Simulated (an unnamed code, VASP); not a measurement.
# One calculation of Cd4SbO, two programs

```
CELL_PARAMETERS angstrom
-2.91864 2.91864 4.09833
2.91864 -2.91864 4.09833
2.91864 2.91864 -4.09833
ATOMIC_POSITIONS crystal
Cd 0.75000 0.25000 0.50000
Cd 0.25000 0.75000 0.50000
Cd 0.81367 0.81367 0.00000
Cd 0.18633 0.18633 0.00000
Sb 0.50000 0.50000 0.00000
O 0.00000 0.00000 0.00000
```

Alike in both runs: task relaxation of cell and atoms; functional PBE; k mesh 4 × 4 × 4; occupations gaussian, width 0.1 eV; no spin polarisation.

|  | VASP | unnamed code |
| --- | --- | --- |
| version | VASP 6.6.1 | unnamed code |
| potentials or method | VASP PAW PBE potentials, release 64 (Cd, Sb, O), cutoff 600 eV | scalar-relativistic, plane waves, PAW |
| valence electrons in the cell | 59 | 101 |

|  | VASP | unnamed code | unnamed code less VASP |
| --- | --- | --- | --- |
| gap on the k mesh at the Fermi level, each at its own relaxed structure (eV) | none | none | - |
| relaxed volume (Å³/atom) | 28.39 | 28.14 | -0.256 |
| relaxed length of the cell vector where the two differ most in proportion (Å) | 6.389 | 6.368 | -0.0215 |

A gap of «none» marks a metal or a gap that the smearing closes. VASP's potentials hold 59 valence electrons a cell and the unnamed code's 101, so a difference there can come from the potentials and not from the codes.

The k mesh is coarse, so the values compare programs but aren't converged. Neither program's run includes spin-orbit coupling. Noted on VASP's run: the volume moved by over 15 %.

How long it took:

|  | VASP | unnamed code |
| --- | --- | --- |
| wall time | not given | 76 s |
| run on | 1 core | 1 thread |
| processor | Intel Xeon 6975P-C (Granite Rapids) | Intel Xeon at 2.7 GHz |
| launch command | `mpirun -np 1 vasp_std > vasp.out` | `dft run input.yaml --threads 1 --pin off --max-ram 2560MiB --backend cpu --events-out ev --progress --plain --runs-dir out` |

Each time is that of a single run on a host shared with other jobs, which can slow it. The unnamed code's time covers its whole relaxation, of 10 steps. The unnamed code was a development build.
